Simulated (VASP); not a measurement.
Wanted: the native input for a VASP 6.6.1 run.

```yaml
Task: single point
Functional: PBE
Potentials_or_basis: VASP PAW PBE potentials, release 64 (Sr_sv, Al, O_h)
Cutoff: 1340 eV
k_mesh: 3 × 3 × 3
Occupations: gaussian, width 0.2 eV
Spin: no spin polarisation
Dipole_correction: no
Further_INCAR_settings: ALGO = Normal; EDIFF = 1e-06; NBANDS = 42
```

The structure of Sr5AlO2 lies in POSCAR:

```
Sr5AlO2
1.0
    3.9482668126      2.2795329071      7.6622981602
   -3.9482668126      2.2795329071      7.6622981602
    0.0000000000     -4.5590658142      7.6622981602
Sr Al O
5 1 2
Direct
    0.3317782141      0.3317782141      0.3317782141
    0.6682217859      0.6682217859      0.6682217859
    0.0000000000      0.0000000000      0.5000000000
    0.5000000000      0.0000000000      0.0000000000
    0.0000000000      0.5000000000      0.0000000000
    0.5000000000      0.5000000000      0.5000000000
    0.5730931191      0.5730931191      0.5730931191
    0.4269068809      0.4269068809      0.4269068809
```

The cell was generated, and may not be a known phase.

One way to write it, as run:

INCAR

```
ALGO = Normal
EDIFF = 1E-6
ENCUT = 1340
GGA = PE
GGA_COMPAT = F
ISIF = 2
ISMEAR = 0
LASPH = T
LCHARG = F
LREAL = F
LWAVE = F
NBANDS = 42
NELM = 120
PREC = Accurate
SIGMA = 0.2
```

KPOINTS

```
k-points
0
Gamma
  3 3 3
```

Potentials or basis: VASP PAW PBE potentials, release 64 (Sr_sv, Al, O_h).

Run with:

```console
$ cat potpaw_PBE.64/Sr_sv/POTCAR potpaw_PBE.64/Al/POTCAR potpaw_PBE.64/O_h/POTCAR > POTCAR
$ mpirun -np 1 vasp_std > vasp.out
```

It gave:

```yaml
Pressure: 0.2 GPa
Largest_force: 0.120 eV/Å
Band_gap_on_the_k_mesh: zero (an odd number of electrons rules out a gap without spin polarisation)
```

It took 18 min on 1 thread of Intel(R) Xeon(R) Platinum 8259CL CPU @ 2.50GHz (Skylake/Cascade Lake), with other jobs on the host, peak memory 2 GiB.
